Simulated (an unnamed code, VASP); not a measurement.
# YN in VASP and in the unnamed code

```
CELL_PARAMETERS angstrom
0.00000 2.44836 2.44836
2.44836 0.00000 2.44836
2.44836 2.44836 0.00000
ATOMIC_POSITIONS crystal
Y 0.00000 0.00000 0.00000
N 0.50000 0.50000 0.50000
```

Alike in both runs: task single point; functional PBE; dispersion D3(BJ); k mesh 6 × 6 × 6; occupations gaussian, width 0.1 eV; no spin polarisation.

|  | VASP | unnamed code |
| --- | --- | --- |
| version | VASP 6.6.1 | unnamed code |
| potentials or method | VASP PAW PBE potentials, release 64 (Y_sv, N) | scalar-relativistic, plane waves, PAW |
| plane-wave cutoff (eV) | 600 | 420 |
| valence electrons in the cell | 16 | 16 |

|  | VASP | unnamed code | unnamed code less VASP |
| --- | --- | --- | --- |
| gap on the k mesh at the Fermi level (eV) | 0.19 | 0.19 | +0.003 |
| least direct gap on the mesh (eV) | 0.58 | 0.58 | +0.004 |
| pressure (GPa) | -2.9 | -2.6 | +0.26 |

How long it took:

|  | VASP | unnamed code |
| --- | --- | --- |
| wall time | not given | 1.8 s |
| run on | 1 core | 2 threads |
| processor | Intel Xeon 8259CL | AMD EPYC (Zen 3) |
| launch command | `mpirun -np 1 vasp_std > vasp.out` | `dft run input.yaml --threads 2 --pin off --max-ram 5120MiB --backend cpu --events-out ev --progress --plain --runs-dir out` |

Each time is that of a single run on a host shared with other jobs, which can slow it. A time includes anything else that the run computed. The unnamed code was a development build.
